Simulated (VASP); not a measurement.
YB7: relaxation of cell and atoms with PBE

YB7:

```
Y B
1.0
     4.61783    0.00000    0.00000
     0.00000    4.61783    0.00000
     0.00000    0.00000    4.61783
Y B
1 7
Direct
  0.00000 0.00000 0.00000
  0.50000 0.50000 0.50000
  0.83724 0.50000 0.50000
  0.16276 0.50000 0.50000
  0.50000 0.83724 0.50000
  0.50000 0.16276 0.50000
  0.50000 0.50000 0.83724
  0.50000 0.50000 0.16276
```

The cell was generated, and may not be a known phase.

```json
{
  "Program": "VASP 6.6.1",
  "Task": "relaxation of cell and atoms",
  "Functional": "PBE",
  "Potentials or basis": "VASP PAW PBE potentials, release 64 (Y_sv, B)",
  "Cutoff": "500 eV",
  "k mesh": "8 × 8 × 8",
  "Occupations": "gaussian, width 0.1 eV",
  "Spin": "no spin polarisation",
  "Dipole correction": "no",
  "Further INCAR settings": "ALGO = Normal; EDIFF = 1e-07; IBRION = 2; EDIFFG = -0.01; NSW = 100; ISIF = 3"
}
```

| Quantity | Value |
| --- | --- |
| Relaxed volume | 12.38 Å³/atom |
| Relaxed cell | a = 4.627 Å, b = 4.627 Å, c = 4.627 Å, α = 90.00°, β = 90.00°, γ = 90.00° |
| Space group after relaxing (to 0.1 Å) | Pm-3m (No. 221) |
| Energy gained by relaxing | 0.6 meV/atom |
| Ionic steps | 4 |
| Pressure after relaxing | -0.1 GPa |
| Band gap on the k mesh | zero (bands 16 and 17 overlap by 2.69 eV) |

Forces in eV/Å, atoms in the order of the input:
```
Y    0.000  0.000  0.000
B    0.000  0.000  0.000
B    0.003  0.000  0.000
B   -0.003  0.000  0.000
B    0.000  0.003  0.000
B    0.000 -0.003  0.000
B    0.000  0.000  0.003
B    0.000  0.000 -0.003
```

The path:
```
step  energy change (eV)  largest force (eV/Å)  pressure (GPa)  volume (Å³)
   1              0.0000                0.3269            0.43        98.47
   2              0.0299                1.0112            0.77        98.94
   3             -0.0043                0.0164            0.48        98.60
   4             -0.0048                0.0027           -0.09        99.07
```

Final structure:
```
CELL_PARAMETERS angstrom
4.62721 0.00000 0.00000
0.00000 4.62721 0.00000
0.00000 0.00000 4.62721
ATOMIC_POSITIONS crystal
Y 0.00000 0.00000 0.00000
B 0.50000 0.50000 0.50000
B 0.83817 0.50000 0.50000
B 0.16183 0.50000 0.50000
B 0.50000 0.83817 0.50000
B 0.50000 0.16183 0.50000
B 0.50000 0.50000 0.83817
B 0.50000 0.50000 0.16183
```

Levels at points of the mesh, in eV from the Fermi level:
```tsv
k point	band 14	band 15	band 16	band 17	band 18	band 19
(0.00, 0.00, 0.00)	-1.12	-0.67	-0.67	-0.67	-0.07	-0.07
(0.50, 0.00, 0.00)	-2.36	-1.50	-1.12	-1.12	-0.62	1.21
(0.50, 0.50, 0.00)	-3.85	-1.04	-1.04	1.11	1.34	1.48
(0.50, 0.50, 0.50)	-5.27	1.24	1.58	1.58	1.58	2.00
```

Run time: 4.9 min on 1 thread of Intel(R) Xeon(R) Processor (Emerald Rapids), on a shared host, peak memory 0.25 GiB.
